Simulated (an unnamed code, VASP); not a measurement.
## Fe: VASP beside the unnamed code

```xyz
1
Lattice="0.0000 1.9806 1.9651 1.5284 0.0000 1.9651 1.5284 1.9806 0.0000" Properties=species:S:1:pos:R:3 pbc="T T T"
Fe    0.0000    0.0000    0.0000
```

Change from the starting cell: equal xx and yy strain of +2 %, crystal datasets.

Alike in both runs: task electric field gradients; functional LDA; k mesh 16 × 16 × 16; occupations fermi-dirac, width 0.05 eV; collinear spin.

|  | VASP | unnamed code |
| --- | --- | --- |
| version | VASP 6.6.1 | unnamed code |
| potentials or method | VASP PAW LDA potentials, release 64 (Fe), cutoff 520 eV | all-electron PAW with datasets made for the crystal, scalar-relativistic |

```tsv
	VASP	unnamed code	unnamed code less VASP
pressure (GPa)	-23.8	-23.2	+0.53
traceless stress, the component that is largest in VASP (GPa)	-5.24	-5.20	+0.035
net moment per atom (μB)	2.23	2.26	+0.030
size of the moment on the site where the two differ most (μB)	2.20	2.27	+0.067
size of Vzz on the site where it differs most (V/Å²)	7.0	7.8	+0.80
```

LDA's correlation is that of Perdew and Zunger in VASP and of Perdew and Wang (1992) in the unnamed code. Site moments also hang on the region over which each program counts them. The unnamed code ran all-electron here, and VASP with PAW potentials. The unnamed code's warnings: printed levels off.

How long it took:

- unnamed code: 80 s of wall time on 1 thread of an Arm Neoverse V1, started by `dft run input.yaml --threads 1 --pin off --max-ram 3072MiB --backend cpu --events-out ev --progress --plain --runs-dir out`.

Each time is that of a single run on a shared host, so it is rough. A run may also have computed things that aren't shown. The unnamed code was a development build. These times show the scale of the cost.
